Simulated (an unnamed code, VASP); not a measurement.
**Two plane-wave programs on Bi**

Contents of POSCAR:

```
Bi
1.0
    0.0000000000      3.5033007048      3.5033007048
    3.5033007048      0.0000000000      3.5033007048
    3.5033007048      3.5033007048      0.0000000000
Bi
2
Direct
    0.1250000000      0.1250000000      0.1250000000
    0.8750000000      0.8750000000      0.8750000000
```

The input INCAR.step1:

```
PREC = Accurate
ENCUT = 550
ISMEAR = -1
SIGMA = 0.1
LREAL = F
LASPH = T
NELM = 120
GGA = PE
ALGO = Normal
EDIFF = 1E-5
LWAVE = T
LCHARG = F
GGA_COMPAT = F
IBRION = 2
ISIF = 3
EDIFFG = -0.005
NELMIN = 4
NSW = 100
```

INCAR.step2

```
PREC = Accurate
ENCUT = 550
EDIFF = 1E-7
ISMEAR = -1
SIGMA = 0.1
LREAL = F
LASPH = T
NELM = 120
ALGO = Normal
ISIF = 3
LWAVE = F
LCHARG = F
METAGGA = R2SCAN
LMIXTAU = T
IBRION = 2
NSW = 80
EDIFFG = -0.01
ISTART = 1
GGA_COMPAT = F
NELMIN = 4
```

File KPOINTS:

```
Automatic mesh
0
Gamma
  8 8 8
```

Input for the unnamed code:

```yaml
crystal:
  lattice:
    - [0.0, 3.5033007048, 3.5033007048]
    - [3.5033007048, 0.0, 3.5033007048]
    - [3.5033007048, 3.5033007048, 0.0]
  atoms:
    - { symbol: Bi, position: [0.125, 0.125, 0.125] }
    - { symbol: Bi, position: [0.875, 0.875, 0.875] }
hamiltonian:
  xc: r2scan
  pseudopotentials:
    kind: paw
    paw:
      Bi: "pseudopotentials/Bi.paw"
basis:
  ecutwfc: 500
  fft_grid_basis: typed
kpoints:
  mp_grid: { grid: [8, 8, 8], shift: [0, 0, 0] }
magnetization:
  spin_polarized: false
scf:
  occupations: { method: fermi_dirac, width: 0.1 }
relax:
  max_steps: 60
  f_tol: 0.01
  cell: {}
output:
  write_density: true
  write_potential: true
  elf: true
  volumetric_format: npy
```

Alike in both runs: task relaxation of cell and atoms; functional r2SCAN; k mesh 8 × 8 × 8; occupations fermi-dirac, width 0.1 eV; no spin polarisation.

```csv
,VASP,unnamed code
version,VASP 6.6.1,unnamed code
potentials or method,"VASP PAW PBE potentials, release 64 (Bi_d)","plane waves (500 eV) with PAW, scalar-relativistic"
plane-wave cutoff (eV),550,500
valence electrons in the cell,30,30
```

```csv
,VASP,unnamed code,unnamed code less VASP
relaxed volume (Å³/atom),47.34,47.37,+0.034
relaxed length of the cell vector where the two differ most in proportion (Å),5.116,5.117,+0.0012
```

VASP's potentials were made for PBE, not for r2SCAN.

Spin-orbit coupling is off throughout.

Cost of the runs:

|  | unnamed code | VASP |
| --- | --- | --- |
| wall time | 54 s | not given |
| run on | 1 thread | 1 core |
| processor | Intel Xeon Platinum 8259CL (Skylake/Cascade Lake) | AMD EPYC 7571 |
| launch command | `dft run input.yaml --threads 1 --pin off --max-ram 3584MiB --backend cpu --events-out ev --progress --plain --runs-dir out` | `mpirun -np 1 vasp_std > vasp.out` |

Each time is that of a single run on a shared host, so it is rough. The unnamed code's time covers its whole relaxation, of 5 steps. The unnamed code was a development build.
